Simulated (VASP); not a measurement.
Wanted: the native input for a VASP 6.6.1 run.

| Quantity | Value |
| --- | --- |
| Task | single point |
| Functional | LDA |
| Potentials or basis | VASP PAW LDA potentials, release 64 (Na_pv, As, Fe) |
| Cutoff | 520 eV |
| k mesh | 10 × 10 × 1 |
| Occupations | gaussian, width 0.05 eV |
| Spin | no spin polarisation |
| Dipole correction | yes |
| Further INCAR settings | LREAL = Auto; ALGO = Normal; EDIFF = 1e-06; NBANDS = 75 |

The structure of NaFeAs lies in POSCAR:

```
NaFeAs
1.0
    3.8413387525      0.0000000000      0.0000000000
    0.0000000000      3.8413387525      0.0000000000
    0.0000000000      0.0000000000     37.0600000000
Na As Fe
6 6 6
Direct
    0.0000000000      0.5000000000      0.2520656396
    0.5000000000      0.0000000000      0.3820159837
    0.0000000000      0.5000000000      0.4356139658
    0.5000000000      0.0000000000      0.5643860934
    0.0000000000      0.5000000000      0.6179840456
    0.5000000000      0.0000000000      0.7479342962
    0.5000000000      0.0000000000      0.2821476688
    0.0000000000      0.5000000000      0.3529399331
    0.5000000000      0.0000000000      0.4646760364
    0.0000000000      0.5000000000      0.5353240361
    0.5000000000      0.0000000000      0.6470600467
    0.0000000000      0.5000000000      0.7178522689
    0.0000000000      0.0000000000      0.3175383110
    0.5000000000      0.5000000000      0.3175383110
    0.0000000000      0.0000000000      0.5000000362
    0.5000000000      0.5000000000      0.5000000362
    0.0000000000      0.0000000000      0.6824616457
    0.5000000000      0.5000000000      0.6824616457
```

The input as run:

INCAR

```
SYSTEM = NaFeAs
PREC = Accurate
ENCUT = 520
EDIFF = 1E-6
ISMEAR = 0
SIGMA = 0.05
LREAL = Auto
LASPH = .TRUE.
NELM = 100
ALGO = Normal
ISIF = 2
LWAVE = .FALSE.
LCHARG = .TRUE.
LDIPOL = .TRUE.
IDIPOL = 3
DIPOL = 0.5 0.5 0.500
GGA = CA
LELF = .TRUE.
LVHAR = .TRUE.
LVACPOTAV = .TRUE.
NBANDS = 75
```

KPOINTS

```
regular mesh
0
G
  10 10 1
  0 0 0
```

Potentials or basis: VASP PAW LDA potentials, release 64 (Na_pv, As, Fe).

Launch:

```console
$ cat potpaw_LDA.64/Na_pv/POTCAR potpaw_LDA.64/As/POTCAR potpaw_LDA.64/Fe/POTCAR > POTCAR
$ mpirun -np 1 vasp_std > vasp.out
```

It gave:

```
Largest force          : 0.671 eV/Å
Band gap on the k mesh : zero (bands 60 and 61 overlap by 0.44 eV)
```

Caveat: the run has no spin polarisation.

Wall time 24 min on 1 thread of Intel(R) Xeon(R) 6975P-C (Granite Rapids) (shared host), peak memory 0.77 GiB.
